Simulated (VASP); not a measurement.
# AlCo (WC type) (P-6m2) in VASP: a series of runs, part 3 of 3

VASP 6.6.1. The steps go on from the part before.

## 4. Single point, PBE

Input file INCAR:

```
SYSTEM = AlCo
PREC = Accurate ; ENCUT = 690
EDIFF = 1E-6 ; ISMEAR = -1
SIGMA = 0.08 ; LREAL = .FALSE.
LASPH = .TRUE. ; NELM = 120
ALGO = Normal ; ISIF = 2
LWAVE = .FALSE. ; LCHARG = .FALSE.
GGA = PE ; NBANDS = 17
GGA_COMPAT = .FALSE.
```

Input file KPOINTS:

```
regular mesh
0
G
  15 15 13
  0 0 0
```

Input file POSCAR:

```
AlCo
1.0
    2.5257615193      0.0000000000      0.0000000000
   -1.2628807597      2.1873736396      0.0000000000
    0.0000000000      0.0000000000      3.6088905824
Co Al
1 1
Direct
    0.0000000000      0.0000000000      0.0000000000
    0.3333333333      0.6666666667      0.5000000000
```

Potentials or basis: VASP PAW PBE potentials, release 64 (Co_sv, Al).

Started as:

```console
cat potpaw_PBE.64/Co_sv/POTCAR potpaw_PBE.64/Al/POTCAR > POTCAR
mpirun -np 1 vasp_std > vasp.out
```

OUTCAR:

```text
SYSTEM = AlCo
   PREC = Accurate
   ENCUT = 690
   EDIFF = 1E-6
   ISMEAR = -1
   LREAL = .FALSE.
   LASPH = .TRUE.
   NELM = 120
   ISIF = 2
   GGA = PE

 ion  position               nearest neighbor table
   1  0.000  0.000  0.000-   2 2.32   2 2.32   2 2.32   2 2.32   2 2.32   2 2.32
   2  0.333  0.667  0.500-   1 2.32   1 2.32   1 2.32   1 2.32   1 2.32   1 2.32

  LATTYP: Found a hexagonal cell.
 ALAT       =     2.5257615193
 C/A-ratio  =     1.4288326728

  Lattice vectors:

 A1 = (   2.5257615193,   0.0000000000,   0.0000000000)
 A2 = (  -1.2628807597,   2.1873736396,   0.0000000000)
 A3 = (   0.0000000000,   0.0000000000,   3.6088905824)

Analysis of symmetry for initial positions (statically):
=====================================================================
 Subroutine PRICEL returns:
 Original cell was already a primitive cell.

 Routine SETGRP: Setting up the symmetry group for a
 hexagonal supercell.

 Subroutine GETGRP returns: Found 12 space group operations
 (whereof 12 operations were pure point group operations)
 out of a pool of 24 trial point group operations.

The static configuration has the point symmetry D_3h.

Analysis of symmetry for dynamics (positions and initial velocities):
=====================================================================
 Subroutine PRICEL returns:
 Original cell was already a primitive cell.

 Routine SETGRP: Setting up the symmetry group for a
 hexagonal supercell.

 Subroutine GETGRP returns: Found 12 space group operations
 (whereof 12 operations were pure point group operations)
 out of a pool of 24 trial point group operations.

The dynamic configuration has the point symmetry D_3h.

 Subroutine INISYM returns: Found 12 space group operations
 (whereof 12 operations are pure point group operations),
 and found     1 'primitive' translations

----------------------------------------------------------------------------------------

[... 109 lines left out ...]
   IALGO  =     38    algorithm
   IMIX   =      4    mixing-type and parameters
     AMIX     =   0.40;   BMIX     =  1.00
     AMIX_MAG =   1.60;   BMIX_MAG =  1.00
  volume/ion in A,a.u.               =       9.97        67.28
  Fermi-wavevector in a.u.,A,eV,Ry     =   1.638784  3.096853 36.540001  2.685614
  Thomas-Fermi vector in A             =   2.729699
   LORBIT       =      0    0 simple, 1 ext, 2 COOP (PROOUT), +10 PAW based schemes
   GGA     = PE    functional components
   LHFCALC =     F    Hartree Fock is set to
   AEXX    =    0.0000 exact exchange contribution
   IVDW    =     0    specifies the selected vdW correction
   LEPSILON=     F    determine dielectric tensor
   LRPA    =     F    only Hartree local field effects (RPA)
 non-spin polarized calculation
  energy-cutoff  :      690.00
  volume of cell :       19.94
 maximum number of plane-waves:       844
 NGX is ok and might be reduce to    24
   NGX = 11   NGY = 11   NGZ = 15

 number of electron      19.9999990 magnetization

 Free energy of the ion-electron system (eV)
  ---------------------------------------------------
  ext. energy  EPLUGINS =         0.00000000
  ---------------------------------------------------
  free energy    TOTEN  =       -10.93689607 eV

  energy without entropy =      -10.90444199  energy(sigma->0) =      -10.92066903

 E-fermi :  13.5314     XC(G=0): -13.2760

 val. band max:       13.5246026744   @ k =   0.2000   0.0667   0.2308
 cond. band min:      13.5375792958   @ k =   0.3333   0.0667   0.3077
 fundamental gap:      0.0129766213
 Fermi energy:        13.5314031280

 k-point     1 :       0.0000    0.0000    0.0000
  band No.  band energies     occupation
      1     -81.3433      2.00000
      2     -44.5793      2.00000
      3     -44.5793      2.00000
      4     -44.5651      2.00000
      5       1.3258      2.00000
      6       9.2545      2.00000
[... 457 lines left out ...]
      4     -44.5317      2.00000
      5       8.1221      2.00000
      6       9.3676      2.00000
[... 9 lines left out ...]
     16      26.5851      0.00000
     17      27.3842      0.00000

 [... further k-points ...]

------------------------ aborting loop because EDIFF is reached ----------------------------------------

  FORCE on cell =-STRESS in cart. coord.  units (eV):
  Direction    XX          YY          ZZ          XY          YZ          ZX
  --------------------------------------------------------------------------------------
  -------------------------------------------------------------------------------------
  Total        6.1151822      6.1151822      6.1172927     -0.0000000      0.0000000      0.0000000
  in kB      491.3952481    491.3952480    491.5648420     -0.0000000      0.0000000      0.0000000
  external PRESSURE =     491.4517794 kB  Pullay stress =       0.0000000 kB

 VOLUME and BASIS-vectors are now :
 -----------------------------------------------------------------------------
  energy-cutoff  :      690.00
  volume of cell :       19.94
      direct lattice vectors                 reciprocal lattice vectors
     2.525761519  0.000000000  0.000000000     0.395920198  0.228584633  0.000000000
    -1.262880760  2.187373640  0.000000000     0.000000000  0.457169265  0.000000000
     0.000000000  0.000000000  3.608890582     0.000000000  0.000000000  0.277093466

 POSITION                                       TOTAL-FORCE (eV/Angst)
 -----------------------------------------------------------------------------------
      0.00000      0.00000      0.00000         0.000000     -0.000000      0.000000
     -0.00000      1.45825      1.80445        -0.000000      0.000000      0.000000
 -----------------------------------------------------------------------------------
    total drift:                                0.000000     -0.000000      0.000000

  FREE ENERGIE OF THE ION-ELECTRON SYSTEM (eV)
  ---------------------------------------------------
  free  energy   TOTEN  =       -10.9368960673 eV

  energy  without entropy=      -10.9044419912  energy(sigma->0) =      -10.92066903
```

stdout:

```text
POSCAR found type information on POSCAR CoAl
 POSCAR found :  2 types and       2 ions
 scaLAPACK will be used
 LDA part: xc-table for (Slater+PW92), standard interpolation
 POSCAR, INCAR and KPOINTS ok, starting setup
 FFT: planning ... GRIDC
 FFT: planning ... GRID_SOFT
 FFT: planning ... GRID
 WAVECAR not read
 entering main loop
```

It took 34 s on 1 thread of Intel Xeon 6975P-C (Granite Rapids), shared host; peak memory 0.22 GiB.

Results:

```yaml
Free_energy: -10.9369 eV
Pressure: 49.1 GPa
Band_gap_on_the_k_mesh: zero (bands 10 and 11 overlap by 2.01 eV)
```

Caveat: the cell stands under pressure; the run has no spin polarisation. Spin polarisation is off, so any magnetic state and its effect on volume and gap are missing.

## 5. The runs side by side

| task | potentials or basis | cell | cutoff (eV) | gap on the mesh (eV) | pressure (GPa) |
| --- | --- | --- | --- | --- | --- |
| relaxation of cell and atoms | VASP PAW PBE potentials, release 64 (Co, Al) | relaxed to 50 GPa from a = 2.526, b = 2.526, c = 3.609 Å, angles 90.0, 90.0, 120.0°, 2 atoms | 600 | none | 49.9 |
| relaxation of cell and atoms | VASP PAW PBE potentials, release 64 (Co, Al) | relaxed to 50 GPa from a = 2.934, b = 2.934, c = 2.875 Å, angles 90.0, 90.0, 120.0°, 2 atoms | 600 | none | 50.0 |
| single point | VASP PAW PBE potentials, release 64 (Co_sv, Al) | a = 2.526, b = 2.526, c = 3.609 Å, angles 90.0, 90.0, 120.0°, 2 atoms | 690 | none | 49.1 |

Alike in all rows: level PBE; no spin polarisation; k mesh 15 × 15 × 13; smearing fermi-dirac 0.08 eV.

Caveats: the run has no spin polarisation; the cell is relaxed towards a set pressure, so the run minimises the enthalpy, not the energy (at least some runs); a cell axis changed by over 15 % at a fixed basis, so the end point is rough (at least some runs); the cell stands under pressure (at least some runs).

Total energies depend on the potentials used, so only differences within one code and one set of settings carry meaning.
